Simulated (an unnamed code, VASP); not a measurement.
# HfH2: VASP beside the unnamed code

```
CELL_PARAMETERS angstrom
-1.74478 1.74478 2.18774
1.74478 -1.74478 2.18774
1.74478 1.74478 -2.18774
ATOMIC_POSITIONS crystal
Hf 0.00000 0.00000 0.00000
H 0.75000 0.25000 0.50000
H 0.25000 0.75000 0.50000
```

Change from the starting cell: volume scaled by 1.01, PAW files.

Alike in both runs: task electric field gradients; functional LDA; k mesh 12 × 12 × 12; occupations fermi-dirac, width 0.03 eV; no spin polarisation.

|  | VASP | unnamed code |
| --- | --- | --- |
| version | VASP 6.6.1 | unnamed code |
| potentials or method | VASP PAW LDA potentials, release 64 (Hf_pv, H) | PAW with the unnamed code's default frozen-core files, scalar-relativistic |
| plane-wave cutoff (eV) | 520 | 420 |
| valence electrons in the cell | 12 | 28 |

VASP gave:

```
pressure (GPa)                                                : -9.8
traceless stress, the component that is largest in VASP (GPa) : -0.58
size of Vzz on the site where it differs most (V/Å²)          : 26.2
```

**Question.** Estimate the unnamed code's values.

**Answer.** Pressure (GPa): -9.7; traceless stress, the component that is largest in VASP (GPa): -0.60; size of Vzz on the site where it differs most (V/Å²): 32.8.

LDA's correlation is that of Perdew and Zunger in VASP and of Perdew and Wang (1992) in the unnamed code. VASP's potentials hold 12 valence electrons a cell and the unnamed code's 28, so a difference there can come from the potentials and not from the codes.

Spin-orbit coupling is off throughout.

Run times:

|  | VASP | unnamed code |
| --- | --- | --- |
| wall time | not given | 5 s |
| run on | 1 core | 1 thread |
| processor | Intel Xeon Platinum 8488C (Sapphire Rapids) | Arm Neoverse V2 |
| launch command | `mpirun -np 1 vasp_std > vasp.out` | `dft run input.yaml --threads 1 --pin off --max-ram 4096MiB --backend cpu --events-out ev --progress --plain --runs-dir out` |

Each time is that of a single run on a shared host, so it is rough. A run may also have computed things that aren't shown. The unnamed code was a development build.
